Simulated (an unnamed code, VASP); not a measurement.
## GdIrF: VASP beside the unnamed code

```
Gd Ir F
1.0
     3.68256    0.00000    0.00000
     0.00000    3.68256    0.00000
     0.00000    0.00000    4.31213
Gd Ir F
1 1 1
Direct
  0.50000 0.50000 0.50000
  0.00000 0.00000 0.00000
  0.50000 0.50000 0.00000
```

Alike in both runs: functional PBE; k mesh 6 × 6 × 4; occupations gaussian, width 0.1 eV; collinear spin.

The unnamed code relaxed the structure, and its values are those at the end. VASP's run is a single point on that final structure, the one shown.

```csv
,VASP,unnamed code
version,VASP 6.6.1,unnamed code
potentials or method,"VASP PAW PBE potentials, release 64 (Gd, Ir, F)","scalar-relativistic, plane waves, PAW"
plane-wave cutoff (eV),520,420
valence electrons in the cell,34,42
```

VASP gave:

```
gap on the k mesh at the Fermi level (eV)                     : none
pressure (GPa)                                                : -0.3
net moment per atom (μB)                                      : 2.36
size of the moment on the site where the two differ most (μB) : 6.77
```

Q: Which values does the unnamed code return?

A: gap on the k mesh at the Fermi level (eV): none; pressure (GPa): -0.3; net moment per atom (μB): 2.36; size of the moment on the site where the two differ most (μB): 6.71.

Site moments also hang on the region over which each program counts them. A gap of «none» marks a metal or a gap that the smearing closes. VASP's potentials hold 34 valence electrons a cell and the unnamed code's 42, so a difference there can come from the potentials and not from the codes.

The k mesh is coarse, so the values compare programs but aren't converged. Neither program's run includes spin-orbit coupling.

Run times:

|  | VASP | unnamed code |
| --- | --- | --- |
| wall time | not given | 48 s |
| run on | 1 core | 1 thread |
| processor | Intel Xeon 6975P-C (Granite Rapids) | Arm Neoverse N1 |
| launch command | `mpirun -np 1 vasp_std > vasp.out` | `dft run input.yaml --threads 1 --pin off --max-ram 2560MiB --backend cpu --events-out ev --progress --plain --runs-dir out` |

Each time is that of a single run on a host shared with other jobs, which can slow it. The unnamed code's time covers its whole relaxation, of 2 steps. The unnamed code was a development build.
